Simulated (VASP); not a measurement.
# Ge4IrW (P6/mmm) in VASP: relaxation of cell and atoms with PBE

Aim: the relaxation of cell and atoms of Ge4IrW with PBE.

Program: VASP 6.6.1. These are calculated values, not measurements. Logs are shortened: lines on timing, memory, paths and dates and some standing lists are left out, and cuts for length are marked.

### Step 1. The cell of the first run

It takes space group P6/mmm (No. 191, hexagonal). The conventional cell has a = 4.697 Å, b = 4.697 Å, c = 5.243 Å, α = 90.00°, β = 90.00°, γ = 120.00°. Ge (site symmetry 3m) has 5 Ge at 2.62 to 2.71 Å and 3 Ir at 3.01 Å and 3 W at 3.01 Å within 3.5 Å. Ir (site symmetry 6/mmm) has 2 W at 2.62 Å and 12 Ge at 3.01 Å within 3.5 Å. Within 3.5 Å of W (site symmetry 6/mmm) lie 2 Ir at 2.62 Å and 12 Ge at 3.01 Å.

The cell was generated, and may not be a known phase.

### Step 2. Relaxation of cell and atoms, PBE

Contents of INCAR:

```
PREC = Accurate ; ENCUT = 600
EDIFF = 1E-7 ; ISMEAR = 0
SIGMA = 0.1 ; LREAL = False
LASPH = True ; NELM = 100
ALGO = Fast ; ISIF = 3
LWAVE = False ; LCHARG = False
GGA = PE ; IBRION = 2
NSW = 100 ; EDIFFG = -0.01
```

Contents of KPOINTS:

```
regular mesh
0
Gamma
  12 12 8
```

Contents of POSCAR:

```
Ge4IrW
1.0
    4.6970246937      0.0000000000      0.0000000000
   -2.3485123469      4.0677427070      0.0000000000
    0.0000000000      0.0000000000      5.2434455763
Ge Ir W
4 1 1
Direct
    0.3333333333      0.6666666667      0.7494090277
    0.3333333333      0.6666666667      0.2505909723
    0.6666666667      0.3333333333      0.7494090277
    0.6666666667      0.3333333333      0.2505909723
    0.0000000000      0.0000000000      0.5000000000
    0.0000000000      0.0000000000      0.0000000000
```

Potentials or basis: VASP PAW PBE potentials, release 64 (Ge_d, Ir, W_sv).

Launch:

```console
cat potpaw_PBE.64/Ge_d/POTCAR potpaw_PBE.64/Ir/POTCAR potpaw_PBE.64/W_sv/POTCAR > POTCAR
mpirun -np 1 vasp_std > vasp.out
```

OUTCAR:

```text
PREC = Accurate
   ENCUT = 600
   EDIFF = 1E-7
   ISMEAR = 0
   LREAL = False
   LASPH = True
   NELM = 100
   ISIF = 3
   GGA = PE
   IBRION = 2
   NSW = 100
   EDIFFG = -0.01

 ion  position               nearest neighbor table
   1  0.333  0.667  0.749-   2 2.62   2 2.63   3 2.71   3 2.71   3 2.71   5 3.01   5 3.01   5 3.01
                             6 3.01   6 3.01   6 3.01
   2  0.333  0.667  0.251-   1 2.62   1 2.63   4 2.71   4 2.71   4 2.71   5 3.01   5 3.01   5 3.01
                             6 3.01   6 3.01   6 3.01
   3  0.667  0.333  0.749-   4 2.62   4 2.63   1 2.71   1 2.71   1 2.71   5 3.01   5 3.01   5 3.01
                             6 3.01   6 3.01   6 3.01
   4  0.667  0.333  0.251-   3 2.62   3 2.63   2 2.71   2 2.71   2 2.71   5 3.01   5 3.01   5 3.01
                             6 3.01   6 3.01   6 3.01
   5  0.000  0.000  0.500-   6 2.62   6 2.62   3 3.01   4 3.01   1 3.01   2 3.01   3 3.01   4 3.01
                             1 3.01   2 3.01   3 3.01   4 3.01   1 3.01   2 3.01
   6  0.000  0.000  0.000-   5 2.62   5 2.62   3 3.01   4 3.01   1 3.01   2 3.01   3 3.01   4 3.01
                             1 3.01   2 3.01   3 3.01   4 3.01   1 3.01   2 3.01

  LATTYP: Found a hexagonal cell.
 ALAT       =     4.6970246937
 C/A-ratio  =     1.1163334064

  Lattice vectors:

 A1 = (   4.6970246937,   0.0000000000,   0.0000000000)
 A2 = (  -2.3485123469,   4.0677427070,   0.0000000000)
 A3 = (   0.0000000000,   0.0000000000,   5.2434455763)

Analysis of symmetry for initial positions (statically):
=====================================================================
 Subroutine PRICEL returns:
 Original cell was already a primitive cell.

 Routine SETGRP: Setting up the symmetry group for a
 hexagonal supercell.

 Subroutine GETGRP returns: Found 24 space group operations
 (whereof 24 operations were pure point group operations)
 out of a pool of 24 trial point group operations.

The static configuration has the point symmetry D_6h.

Analysis of symmetry for dynamics (positions and initial velocities):
=====================================================================
 Subroutine PRICEL returns:
 Original cell was already a primitive cell.

 Routine SETGRP: Setting up the symmetry group for a
 hexagonal supercell.

 Subroutine GETGRP returns: Found 24 space group operations
 (whereof 24 operations were pure point group operations)
 out of a pool of 24 trial point group operations.

The dynamic configuration has the point symmetry D_6h.

 Subroutine INISYM returns: Found 24 space group operations
 (whereof 24 operations are pure point group operations),
 and found     1 'primitive' translations

----------------------------------------------------------------------------------------

                                     Primitive cell

  volume of cell :     100.1828

  direct lattice vectors                    reciprocal lattice vectors
     4.697024694  0.000000000  0.000000000     0.212900733  0.122918295  0.000000000
    -2.348512347  4.067742707  0.000000000     0.000000000  0.245836591  0.000000000
     0.000000000  0.000000000  5.243445576     0.000000000  0.000000000  0.190714290

  length of vectors
     4.697024694  4.697024694  5.243445576     0.245836591  0.245836591  0.190714290

  position of ions in fractional coordinates (direct lattice)
     0.333333333  0.666666667  0.749409028
     0.333333333  0.666666667  0.250590972
     0.666666667  0.333333333  0.749409028
     0.666666667  0.333333333  0.250590972
     0.000000000  0.000000000  0.500000000
     0.000000000  0.000000000  0.000000000

  ion indices of the primitive-cell ions
   primitive index   ion index
                 1           1
                 2           2
                 3           3
                 4           4
                 5           5
                 6           6

----------------------------------------------------------------------------------------

 KPOINTS: regular mesh

Automatic generation of k-mesh.
 Grid dimensions read from file:
 generate k-points for:   12   12    8

 Generating k-lattice:

  Cartesian coordinates                     Fractional coordinates (reciprocal lattice)
     0.017741728  0.010243191  0.000000000     0.083333333  0.000000000  0.000000000
     0.000000000  0.020486383  0.000000000     0.000000000  0.083333333  0.000000000
     0.000000000  0.000000000  0.023839286     0.000000000  0.000000000  0.125000000

  Length of vectors
     0.020486383  0.020486383  0.023839286

  Shift w.r.t. Gamma in fractional coordinates (k-lattice)
     0.000000000  0.000000000  0.000000000

 Subroutine IBZKPT returns following result:
 ===========================================

 Found     95 irreducible k-points:

 Following reciprocal coordinates:
            Coordinates               Weight
  0.000000  0.000000  0.000000      1.000000
  0.083333 -0.000000  0.000000      6.000000
  0.166667 -0.000000  0.000000      6.000000
  0.250000 -0.000000  0.000000      6.000000
  0.333333 -0.000000  0.000000      6.000000
  0.416667 -0.000000  0.000000      6.000000
[... 16 lines left out ...]
  0.250000 -0.000000  0.125000     12.000000
  0.333333 -0.000000  0.125000     12.000000
 [... further k-points ...]
   k-points           NKPTS =     95   k-points in BZ     NKDIM =     95   number of bands    NBANDS=     47
   number of dos      NEDOS =    301   number of ions     NIONS =      6
   total plane-waves  NPLWV =  67200
   dimension x,y,z NGX =    40 NGY =   40 NGZ =   42
   dimension x,y,z NGXF=    80 NGYF=   80 NGZF=   84
   ions per type =               4   1   1
   NGX,Y,Z   is equivalent  to a cutoff of  14.16, 14.16, 13.32 a.u.
   NGXF,Y,Z  is equivalent  to a cutoff of  28.32, 28.32, 26.63 a.u.
 SYSTEM =  unknown system
   PREC   = accura    normal or accurate (medium, high low for compatibility)
   ISTART =      0    job   : 0-new  1-cont  2-samecut
   ICHARG =      2    charge: 1-file 2-atom 10-const
   ISPIN  =      1    spin polarized calculation?
   LNONCOLLINEAR =      F non collinear calculations
   LSORBIT =      F    spin-orbit coupling
   LASPH  =      T    aspherical Exc in radial PAW
   ENCUT  =  600.0 eV  44.10 Ry    6.64 a.u.   9.38  9.38 10.47*2*pi/ulx,y,z
   NELM   =    100;   NELMIN=  2; NELMDL= -5     # of ELM steps
   EDIFF  = 0.1E-06   stopping-criterion for ELM
   LREAL  =      F    real-space projection
   EDIFFG = -.1E-01   stopping-criterion for IOM
   NSW    =    100    number of steps for IOM
   IBRION =      2    ionic relax: 0-MD 1-quasi-New 2-CG
   NFREE  =      1    steps in history (QN), initial steepest desc. (CG)
   ISIF   =      3    stress and relaxation
   ISYM   =      2    0-nonsym 1-usesym 2-fastsym
   POTIM  = 0.5000    time-step for ionic-motion
   TEBEG  =    0.0;   TEEND  =   0.0 temperature during run
   PSTRESS=    0.0 pullay stress
   NELECT =      79.0000    total number of electrons
   NUPDOWN=      -1.0000    fix difference up-down
   EMIN   =  10.00;   EMAX   =-10.00  energy-range for DOS
   EFERMI =   0.00;   METHOD = LEGACY
   ISMEAR =     0;   SIGMA  =   0.10  broadening in eV -4-tet -1-fermi 0-gaus
   EFERMI_NEDOS =   21; number of points for ismear=-14 and -15
   IALGO  =     68    algorithm
   IMIX   =      4    mixing-type and parameters
     AMIX     =   0.40;   BMIX     =  1.00
     AMIX_MAG =   1.60;   BMIX_MAG =  1.00
  volume/ion in A,a.u.               =      16.70       112.68
  Fermi-wavevector in a.u.,A,eV,Ry     =   1.512468  2.858150 31.124132  2.287559
  Thomas-Fermi vector in A             =   2.622388
   LORBIT       =      0    0 simple, 1 ext, 2 COOP (PROOUT), +10 PAW based schemes
   GGA     = PE    functional components
   LHFCALC =     F    Hartree Fock is set to
   AEXX    =    0.0000 exact exchange contribution
   IVDW    =     0    specifies the selected vdW correction
   LEPSILON=     F    determine dielectric tensor
   LRPA    =     F    only Hartree local field effects (RPA)
 conjugate gradient relaxation of ions
 non-spin polarized calculation
 RMM-DIIS sequential band-by-band and
 Gauss-broadening in eV      SIGMA  =   0.10
  energy-cutoff  :      600.00
  volume of cell :      100.18
 maximum number of plane-waves:      3384
 NGX is ok and might be reduce to    40

--------------------------------------- Ionic step        1  -------------------------------------------

 number of electron      78.9999979 magnetization

 Free energy of the ion-electron system (eV)
  ---------------------------------------------------
  ext. energy  EPLUGINS =         0.00000000
  ---------------------------------------------------
  free energy    TOTEN  =       -36.40426790 eV

  energy without entropy =      -36.38667048  energy(sigma->0) =      -36.39546919

------------------------ aborting loop because EDIFF is reached ----------------------------------------

  FORCE on cell =-STRESS in cart. coord.  units (eV):
  Direction    XX          YY          ZZ          XY          YZ          ZX
  --------------------------------------------------------------------------------------
  -------------------------------------------------------------------------------------
  Total       -0.0263868     -0.0263868      0.3097512      0.0000000     -0.0000000      0.0000000
  in kB       -0.4219925     -0.4219925      4.9537095      0.0000000     -0.0000000      0.0000000
  external PRESSURE =       1.3699082 kB  Pullay stress =       0.0000000 kB
[... 105 lines left out ...]
  energy  without entropy=      -36.3868226311  energy(sigma->0) =      -36.39566895

--------------------------------------- Ionic step        4  -------------------------------------------

 number of electron      78.9999977 magnetization

 Free energy of the ion-electron system (eV)
  ---------------------------------------------------
  ext. energy  EPLUGINS =         0.00000000
  ---------------------------------------------------
  free energy    TOTEN  =       -36.40455359 eV

  energy without entropy =      -36.38684184  energy(sigma->0) =      -36.39569772

 E-fermi :   8.7223     XC(G=0): -12.3338

 val. band max:        8.7200575697   @ k =   0.2500   0.1667   0.2500
 cond. band min:       8.7232229326   @ k =   0.0833   0.0833   0.2500
 fundamental gap:      0.0031653629
 Fermi energy:         8.7222754214

 k-point     1 :       0.0000    0.0000    0.0000
  band No.  band energies     occupation
      1     -65.8283      2.00000
      2     -30.1393      2.00000
      3     -29.9421      2.00000
      4     -29.9421      2.00000
      5     -16.4094      2.00000
      6     -16.3324      2.00000
[... 1189 lines left out ...]
     46      12.8148      0.00000
     47      13.0858      0.00000

 [... further k-points ...]

------------------------ aborting loop because EDIFF is reached ----------------------------------------

  FORCE on cell =-STRESS in cart. coord.  units (eV):
  Direction    XX          YY          ZZ          XY          YZ          ZX
  --------------------------------------------------------------------------------------
  -------------------------------------------------------------------------------------
  Total        0.0257129      0.0257129      0.0024777     -0.0000000      0.0000000     -0.0000000
  in kB        0.4111201      0.4111201      0.0396162     -0.0000000      0.0000000     -0.0000000
  external PRESSURE =       0.2872855 kB  Pullay stress =       0.0000000 kB
[... 21 lines left out ...]
  FREE ENERGIE OF THE ION-ELECTRON SYSTEM (eV)
  ---------------------------------------------------
  free  energy   TOTEN  =       -36.4045535937 eV

  energy  without entropy=      -36.3868418375  energy(sigma->0) =      -36.39569772

 reached required accuracy - stopping structural energy minimisation
```

Run time: 46 min. Hardware: 1 thread of Oxide Virtual Turin-like, shared host; peak memory 0.58 GiB.

Results:

- Free energy: -36.4046 eV
- Relaxed volume: 16.70 Å³/atom
- Relaxed cell: a = 4.693 Å, b = 4.693 Å, c = 5.253 Å, α = 90.00°, β = 90.00°, γ = 120.00°
- Space group after relaxing (to 0.1 Å): P6/mmm (No. 191)
- Energy gained by relaxing: 0.0 meV/atom
- Ionic steps: 4
- Pressure after relaxing: 0.0 GPa
- Largest force after relaxing: 0.004 eV/Å
- Band gap on the k mesh: zero (an odd number of electrons rules out a gap without spin polarisation)

Forces on the atoms (eV/Å):
```
Ge   0.000  0.000 -0.004
Ge   0.000  0.000  0.004
Ge   0.000  0.000 -0.004
Ge   0.000  0.000  0.004
Ir   0.000  0.000  0.000
W    0.000  0.000  0.000
```

Step by step:
```
step  energy change (eV)  largest force (eV/Å)  pressure (GPa)  volume (Å³)
   1              0.0000                0.0025            0.14       100.18
   2             -0.0002                0.0074           -0.23       100.39
   3             -0.0002                0.0059           -0.10       100.31
   4             -0.0003                0.0035            0.03       100.21
```

Final structure:
```
Ge Ir W
1.0
     4.69326    0.00000    0.00000
    -2.34663    4.06448    0.00000
     0.00000    0.00000    5.25307
Ge Ir W
4 1 1
Direct
  0.33333 0.66667 0.74934
  0.33333 0.66667 0.25066
  0.66667 0.33333 0.74934
  0.66667 0.33333 0.25066
  0.00000 0.00000 0.50000
  0.00000 0.00000 0.00000
```

Caveat: spin-orbit coupling is left out, which moves the levels of the heavy elements; an odd number of electrons without spin polarisation forces a metal; a magnetic or distorted state may lie lower.
